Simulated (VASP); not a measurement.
A run of VASP 6.6.1 is set up as follows.

File POSCAR:

```
BAs
1.0
    0.0000000000      2.5832705719      2.2005638205
    2.5832705719      0.0000000000      2.2005638205
    2.5832705719      2.5832705719      0.0000000000
B As
1 1
Direct
    0.0000000000      0.0000000000      0.0000000000
    0.7500000000      0.7500000000      0.7500000000
```

File INCAR.step1:

```
SYSTEM = BAs
ALGO = Normal ; EDIFF = 1E-4
ENCUT = 520 ; GGA = PE
ISMEAR = 0 ; LASPH = .True.
LCHARG = .False. ; LREAL = .False.
LWAVE = .True. ; NBANDS = 11
NELM = 100 ; PREC = Accurate
SIGMA = 0.05
```

The input INCAR.step2:

```
SYSTEM = BAs
ALGO = Normal ; EDIFF = 1E-6
ENCUT = 520 ; ISIF = 2
ISMEAR = 0 ; ISTART = 1
LASPH = .True. ; LCHARG = .False.
LMIXTAU = .True. ; LREAL = .False.
LWAVE = .False. ; METAGGA = R2SCAN
NBANDS = 11 ; NELM = 100
PREC = Accurate ; SIGMA = 0.05
```

Contents of KPOINTS:

```
k-points
0
Gamma
  10 10 10
  0 0 0
```

Potentials or basis: VASP PAW PBE potentials, release 64 (B, As).

Launch:

```console
$ cat potpaw_PBE.64/B/POTCAR potpaw_PBE.64/As/POTCAR > POTCAR
$ cp INCAR.step1 INCAR
$ mpirun -np 1 vasp_std > vasp.out
$ cp INCAR.step2 INCAR
$ mpirun -np 1 vasp_std > vasp.out
```

(1) Estimate the pressure.

(2) Predict the band gap on the k mesh.

Results:

(1) -8.6 GPa.

(2) zero (bands 4 and 5 overlap by 0.77 eV).

Caveat: the cell differs from its parent crystal (strain +0.080 along x and y, -0.080 along z); the stress differs along the axes, from -17 to 8 GPa; semilocal functionals underestimate gaps, and a narrow one can read as zero; the PAW data sets were made with another functional, which shifts forces and pressure a little.

Cost: the r2SCAN single point behind this (2 atoms in its input) took 2 min of wall time on one MPI rank of AMD EPYC 7R13 (Zen 3). The host was shared with other jobs.
